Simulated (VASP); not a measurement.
Runs of VASP 6.6.1 on PbSe. The structure is that of space group Pm-3m (No. 221), or close to it. The cells are those of the table. 

```csv
cell,gap on the mesh (eV),pressure (GPa)
"a = 3.707 Å, 2 atoms",none,2.5
"a = 3.733 Å, 2 atoms",none,(a)
"a = 3.759 Å, 2 atoms",none,-0.2
"a = 3.809 Å, 2 atoms",none,-2.2
```

Alike in all rows: task single point; level PBE0; potentials or basis VASP PAW PBE potentials, release 64 (Pb_d, Se); no spin polarisation; k mesh 4 × 4 × 4; cutoff (eV) 520; smearing fermi-dirac 0.05 eV.

Q: Estimate the missing entries.

A: (a) 1.1.

Caveats: all runs use coarse meshes; the PAW data sets were made with another functional, which shifts forces and pressure a little; spin-orbit coupling is left out, which moves the levels of the heavy elements.

A k mesh can miss the band edges, and the runs leave out spin-orbit coupling on Pb, Se.

A gap of «none» marks levels without a gap at the run's occupations.

Cost: 4 timed runs behind this (PBE0 single point; inputs of 2 atoms) took 7.3 to 9.1 min of wall time each, on one MPI rank of Intel Xeon Platinum 8488C (Sapphire Rapids). Launch command: `mpirun -np 1 vasp_std > vasp.out`. The hosts were shared, so the times are rough.
